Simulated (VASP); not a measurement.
# Ru (P6_3/mmc) in VASP: single point with PBE+D3(BJ)

Aim: the single point of Ru with PBE+D3(BJ).

Everything below comes from runs of VASP 6.6.1. Logs are shortened: lines on timing, memory, paths and dates and some standing lists are left out, and cuts for length are marked.

## Step 1: The cell of the first run

It takes space group P6_3/mmc (No. 194, hexagonal). The conventional cell has a = 2.698 Å, b = 2.698 Å, c = 4.266 Å, α = 90.00°, β = 90.00°, γ = 120.00°. Ru (site symmetry -6m2) has 12 Ru at 2.64 to 2.70 Å within 3.5 Å.

## Step 2: Single point, PBE+D3(BJ)

Input file INCAR:

```
SYSTEM = Ru
PREC = Accurate
ENCUT = 500
EDIFF = 1E-6
ISMEAR = 0
SIGMA = 0.1
LREAL = .False.
LASPH = .True.
NELM = 120
ALGO = Normal
ISIF = 2
LWAVE = .False.
LCHARG = .False.
GGA = PE
IVDW = 12
NBANDS = 21
GGA_COMPAT = .False.
```

Input file KPOINTS:

```
regular mesh
0
Gamma
  18 18 10
  0 0 0
```

Input file POSCAR:

```
Ru
1.0
    2.6975000602      0.0000000000      0.0000000000
   -1.3487500301      2.3361035789      0.0000000000
    0.0000000000      0.0000000000      4.2658172166
Ru
2
Direct
    0.3333333333      0.6666666667      0.2500000000
    0.6666666667      0.3333333333      0.7500000000
```

Potentials or basis: VASP PAW PBE potentials, release 64 (Ru_pv).

On the command line:

```sh
cat potpaw_PBE.64/Ru_pv/POTCAR > POTCAR
mpirun -np 1 vasp_std > vasp.out
```

OUTCAR:

```text
SYSTEM = Ru
   PREC = Accurate
   ENCUT = 500
   EDIFF = 1E-6
   ISMEAR = 0
   LREAL = .False.
   LASPH = .True.
   NELM = 120
   ISIF = 2
   GGA = PE
   IVDW = 12
 IVDW          = 12

 ion  position               nearest neighbor table
   1  0.333  0.667  0.250-   2 2.64   2 2.64   2 2.64   2 2.64   2 2.64   2 2.64
   2  0.667  0.333  0.750-   1 2.64   1 2.64   1 2.64   1 2.64   1 2.64   1 2.64

  LATTYP: Found a hexagonal cell.
 ALAT       =     2.6975000602
 C/A-ratio  =     1.5813965232

  Lattice vectors:

 A1 = (   2.6975000602,   0.0000000000,   0.0000000000)
 A2 = (  -1.3487500301,   2.3361035789,   0.0000000000)
 A3 = (   0.0000000000,   0.0000000000,   4.2658172166)

Analysis of symmetry for initial positions (statically):
=====================================================================
 Subroutine PRICEL returns:
 Original cell was already a primitive cell.

 Routine SETGRP: Setting up the symmetry group for a
 hexagonal supercell.

 Subroutine GETGRP returns: Found 24 space group operations
 (whereof 12 operations were pure point group operations)
 out of a pool of 24 trial point group operations.

The static configuration has the point symmetry D_3d.
 The point group associated with its full space group is D_6h.

Analysis of symmetry for dynamics (positions and initial velocities):
=====================================================================
 Subroutine PRICEL returns:
 Original cell was already a primitive cell.

 Routine SETGRP: Setting up the symmetry group for a
 hexagonal supercell.

 Subroutine GETGRP returns: Found 24 space group operations
 (whereof 12 operations were pure point group operations)
 out of a pool of 24 trial point group operations.

The dynamic configuration has the point symmetry D_3d.
 The point group associated with its full space group is D_6h.

 Subroutine INISYM returns: Found 24 space group operations
 (whereof 12 operations are pure point group operations),
 and found     1 'primitive' translations

----------------------------------------------------------------------------------------

                                     Primitive cell

  volume of cell :      26.8816

  direct lattice vectors                    reciprocal lattice vectors
     2.697500060  0.000000000  0.000000000     0.370713615  0.214031606  0.000000000
[... 81 lines left out ...]
   LNONCOLLINEAR =      F non collinear calculations
   LSORBIT =      F    spin-orbit coupling
   LASPH  =      T    aspherical Exc in radial PAW
   ENCUT  =  500.0 eV  36.75 Ry    6.06 a.u.   4.92  4.92  7.78*2*pi/ulx,y,z
   NELM   =    120;   NELMIN=  2; NELMDL= -5     # of ELM steps
   EDIFF  = 0.1E-05   stopping-criterion for ELM
   LREAL  =      F    real-space projection
   EDIFFG = 0.1E-04   stopping-criterion for IOM
   NSW    =      0    number of steps for IOM
   IBRION =     -1    ionic relax: 0-MD 1-quasi-New 2-CG
   NFREE  =      0    steps in history (QN), initial steepest desc. (CG)
   ISIF   =      2    stress and relaxation
   ISYM   =      2    0-nonsym 1-usesym 2-fastsym
   POTIM  = 0.5000    time-step for ionic-motion
   TEBEG  =    0.0;   TEEND  =   0.0 temperature during run
   PSTRESS=    0.0 pullay stress
   NELECT =      28.0000    total number of electrons
   NUPDOWN=      -1.0000    fix difference up-down
   EMIN   =  10.00;   EMAX   =-10.00  energy-range for DOS
   EFERMI =   0.00;   METHOD = LEGACY
   ISMEAR =     0;   SIGMA  =   0.10  broadening in eV -4-tet -1-fermi 0-gaus
   EFERMI_NEDOS =   21; number of points for ismear=-14 and -15
   IALGO  =     38    algorithm
   IMIX   =      4    mixing-type and parameters
     AMIX     =   0.40;   BMIX     =  1.00
     AMIX_MAG =   1.60;   BMIX_MAG =  1.00
  volume/ion in A,a.u.               =      13.44        90.70
  Fermi-wavevector in a.u.,A,eV,Ry     =   1.659494  3.135988 37.469342  2.753919
  Thomas-Fermi vector in A             =   2.746893
   LORBIT       =      0    0 simple, 1 ext, 2 COOP (PROOUT), +10 PAW based schemes
   GGA     = PE    functional components
   LHFCALC =     F    Hartree Fock is set to
   AEXX    =    0.0000 exact exchange contribution
   IVDW    =    12    specifies the selected vdW correction
   LEPSILON=     F    determine dielectric tensor
   LRPA    =     F    only Hartree local field effects (RPA)
 non-spin polarized calculation
 Gauss-broadening in eV      SIGMA  =   0.10
  energy-cutoff  :      500.00
  volume of cell :       26.88
 maximum number of plane-waves:       699
 NGX is ok and might be reduce to    20

 number of electron      28.0000003 magnetization

 Free energy of the ion-electron system (eV)
  ---------------------------------------------------
  ext. energy  EPLUGINS =         0.00000000
  ---------------------------------------------------
  free energy    TOTEN  =       -18.45612339 eV

  energy without entropy =      -18.44713858  energy(sigma->0) =      -18.45163099

 E-fermi :  13.0191     XC(G=0): -14.1821

 val. band max:       13.0176469024   @ k =   0.1667   0.1111   0.3000
 cond. band min:      13.0294577516   @ k =   0.0000   0.0000   0.2000
 fundamental gap:      0.0118108492
 Fermi energy:        13.0190533237

 k-point     1 :       0.0000    0.0000    0.0000
  band No.  band energies     occupation
      1     -30.6623      2.00000
      2     -29.6967      2.00000
      3     -29.6967      2.00000
      4     -29.5206      2.00000
      5     -29.5206      2.00000
      6     -29.4787      2.00000
[... 565 lines left out ...]
     20      23.4363      0.00000
     21      24.2929      0.00000

 [... further k-points ...]

------------------------ aborting loop because EDIFF is reached ----------------------------------------

 Edisp (eV)   -1.26134

 E8    (eV) :    -0.5755

  FORCE on cell =-STRESS in cart. coord.  units (eV):
  Direction    XX          YY          ZZ          XY          YZ          ZX
  --------------------------------------------------------------------------------------
  -------------------------------------------------------------------------------------
  Total      -0.00208    -0.00208    -0.00174    -0.00000     0.00000    -0.00000
  in kB      -0.12383    -0.12383    -0.10393    -0.00000     0.00000    -0.00000
  external pressure =       -0.12 kB  Pullay stress =        0.00 kB

 VOLUME and BASIS-vectors are now :
 -----------------------------------------------------------------------------
  energy-cutoff  :      500.00
  volume of cell :       26.88
      direct lattice vectors                 reciprocal lattice vectors
     2.697500060  0.000000000  0.000000000     0.370713615  0.214031606  0.000000000
    -1.348750030  2.336103579  0.000000000     0.000000000  0.428063211  0.000000000
     0.000000000  0.000000000  4.265817217     0.000000000  0.000000000  0.234421671

 POSITION                                       TOTAL-FORCE (eV/Angst)
 -----------------------------------------------------------------------------------
     -0.00000      1.55740      1.06645         0.000000     -0.000000      0.000000
      1.34875      0.77870      3.19936        -0.000000      0.000000      0.000000
 -----------------------------------------------------------------------------------
    total drift:                               -0.000000      0.000000     -0.000000

  FREE ENERGIE OF THE ION-ELECTRON SYSTEM (eV)
  ---------------------------------------------------
  free  energy   TOTEN  =       -19.7174644122 eV

  energy  without entropy=      -19.7084795956  energy(sigma->0) =      -19.71297200
```

stdout:

```text
POSCAR found type information on POSCAR Ru
 POSCAR found :  1 types and       2 ions
 scaLAPACK will be used
 LDA part: xc-table for (Slater+PW92), standard interpolation
 POSCAR, INCAR and KPOINTS ok, starting setup
 FFT: planning ... GRIDC
 FFT: planning ... GRID_SOFT
 FFT: planning ... GRID
 WAVECAR not read
 entering main loop
```

It took 98 s on 1 thread of Intel Xeon 8481C, shared host; peak memory 0.22 GiB.

What came out:

* Free energy: -19.7175 eV
* Pressure: 0.0 GPa
* Band gap on the k mesh: zero (bands 14 and 15 overlap by 3.18 eV)
* Dispersion energy per atom: -0.631 eV
